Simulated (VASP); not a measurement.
A run of VASP 6.6.1:

The input INCAR:

```
SYSTEM = W
PREC = Accurate
ENCUT = 500
EDIFF = 1E-6
ISMEAR = 0
SIGMA = 0.1
LREAL = .False.
LASPH = .True.
NELM = 120
ALGO = Normal
ISIF = 2
LWAVE = .False.
LCHARG = .False.
GGA = PE
IVDW = 12
NBANDS = 13
GGA_COMPAT = .False.
```

File KPOINTS:

```
regular mesh
0
Gamma
  18 18 18
  0 0 0
```

Contents of POSCAR:

```
W
1.0
   -1.5797573813      1.5797573813      1.5797573813
    1.5797573813     -1.5797573813      1.5797573813
    1.5797573813      1.5797573813     -1.5797573813
W
1
Direct
    0.0000000000      0.0000000000      0.0000000000
```

Potentials or basis: VASP PAW PBE potentials, release 64 (W_sv).

Command:

```console
$ cat potpaw_PBE.64/W_sv/POTCAR > POTCAR
$ mpirun -np 1 vasp_std > vasp.out
```

Hardware: 1 thread of Intel(R) Xeon(R) Processor (Emerald Rapids), on a shared host.

Q: Estimate the wall time of this run.

A: Run time: 25 s on 1 thread of Intel(R) Xeon(R) Processor (Emerald Rapids), with other jobs on the host, peak memory 0.16 GiB. Counts: scf iterations 11, k points 195.
